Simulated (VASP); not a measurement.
Wanted: the native input for a VASP 6.6.1 run.

```yaml
Task: single point
Functional: PBE
Potentials_or_basis: VASP PAW PBE potentials, release 64 (Mn_pv)
Cutoff: 520 eV
k_mesh: 19 × 19 × 19
Occupations: fermi-dirac, width 0.0612256 eV
Spin: no spin polarisation
Dipole_correction: no
Further_INCAR_settings: ALGO = Normal; EDIFF = 1e-06; NBANDS = 20
```

The structure of Mn lies in POSCAR:

```
Mn
1.0
    0.0000000000      2.4760113542      2.4760113542
    2.4760113542      0.0000000000      2.4760113542
    2.4760113542      2.4760113542      0.0000000000
Mn
2
Direct
    0.0000000000      0.0000000000      0.0000000000
    0.2500000000      0.2500000000      0.2500000000
```

This isn't the form of Mn at room conditions, which is a 58-atom cubic cell.

These files were run (other wordings do the same):

INCAR

```
PREC = Accurate
ENCUT = 520
EDIFF = 1E-6
ISMEAR = -1
SIGMA = 0.06122561905347299
LREAL = F
LASPH = T
NELM = 60
ALGO = Normal
ISIF = 2
LWAVE = F
LCHARG = F
GGA = PE
NBANDS = 20
```

KPOINTS

```
Automatic mesh
0
Gamma
  19 19 19
```

Potentials or basis: VASP PAW PBE potentials, release 64 (Mn_pv).

Launch:

```sh
$ cat potpaw_PBE.64/Mn_pv/POTCAR > POTCAR
$ mpirun -np 1 vasp_std > vasp.out
```

Results of the run:

```yaml
Pressure: 0.5 GPa
Band_gap_on_the_k_mesh: zero (bands 13 and 14 overlap by 0.63 eV)
```

Caveat: the run has no spin polarisation.

Run time: 44 s on 1 thread of Intel(R) Xeon(R) 6975P-C (Granite Rapids), with other jobs on the host, peak memory 0.23 GiB.
